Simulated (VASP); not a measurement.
BP, 4 atoms in the cell. The structure is trigonal, space group R-3m (No. 166). Conventional cell: a = 3.214 Å, b = 3.214 Å, c = 27.944 Å, α = 90.00°, β = 90.00°, γ = 120.00°. B (site symmetry 3m) has 3 P at 1.86 Å within 2.5 Å. P (site symmetry 3m) has 3 B at 1.86 Å within 2.5 Å.  This cell differs from its parent crystal: atoms taken out.

| Quantity | Value |
| --- | --- |
| Program | VASP 6.6.1 |
| Task | relaxation of cell and atoms |
| Functional | PBE |
| Potentials or basis | VASP PAW PBE potentials, release 64 (B, P) |
| Cutoff | 600 eV |
| k mesh | 12 × 12 × 12 |
| Occupations | gaussian, width 0.02 eV |
| Spin | no spin polarisation |
| Dipole correction | no |
| Further INCAR settings | ALGO = Normal; EDIFF = 1e-06; IBRION = 2; EDIFFG = -0.01; NSW = 100; ISIF = 3 |

Potentials or basis: VASP PAW PBE potentials, release 64 (B, P).

Run with:

```console
$ cat potpaw_PBE.64/B/POTCAR potpaw_PBE.64/P/POTCAR > POTCAR
$ mpirun -np 1 vasp_std > vasp.out
```

Hardware: 1 thread of AMD EPYC 9R45 96-Core Processor (Zen 5), with other jobs on the host.

Q: How long does it take, and how much memory?

A: It took 35 min on 1 thread of AMD EPYC 9R45 96-Core Processor (Zen 5), on a shared host, peak memory 1.1 GiB. Counts: scf iterations 24, k points 189, ion steps 3.
